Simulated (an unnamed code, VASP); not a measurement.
**Two plane-wave programs on B3C2Br**

```
B C Br
1.0
     3.43490    0.00000    0.00000
     0.00000    3.43490    0.00000
     0.00000    0.00000    7.20667
B C Br
3 2 1
Direct
  0.00000 0.00000 0.55028
  0.50000 0.50000 0.71253
  0.00000 0.00000 0.77525
  0.50000 0.00000 0.72003
  0.00000 0.50000 0.72003
  0.00000 0.00000 0.29173
```

Alike in both runs: functional PBE; k mesh 6 × 6 × 4; occupations gaussian, width 0.1 eV; no spin polarisation.

The unnamed code relaxed the structure, and its values are those at the end. VASP's run is a single point on that final structure, the one shown.

```csv
,VASP,unnamed code
version,VASP 6.6.1,unnamed code
potentials or method,"VASP PAW PBE potentials, release 64 (B, C, Br)","scalar-relativistic, plane waves, PAW"
plane-wave cutoff (eV),520,420
valence electrons in the cell,24,24
```

|  | VASP | unnamed code | unnamed code less VASP |
| --- | --- | --- | --- |
| gap on the k mesh at the Fermi level (eV) | none | none | - |
| pressure (GPa) | 0.0 | 0.0 | -0.04 |
| rms of the force components (eV/Å) | 0.006 | 0.002 | -0.0031 |

A gap of «none» marks a metal or a gap that the smearing closes. With one functional, cell and mesh, what is left measures potentials, basis and numerics.

Run times:

- unnamed code: 24 s of wall time on 1 thread of an Arm Neoverse V2, started by `dft run input.yaml --threads 1 --pin off --max-ram 2560MiB --backend cpu --events-out ev --progress --plain --runs-dir out`.

Each time is that of a single run on a shared host, so it is rough. The unnamed code's time covers its whole relaxation, of 6 steps. The unnamed code was a development build.
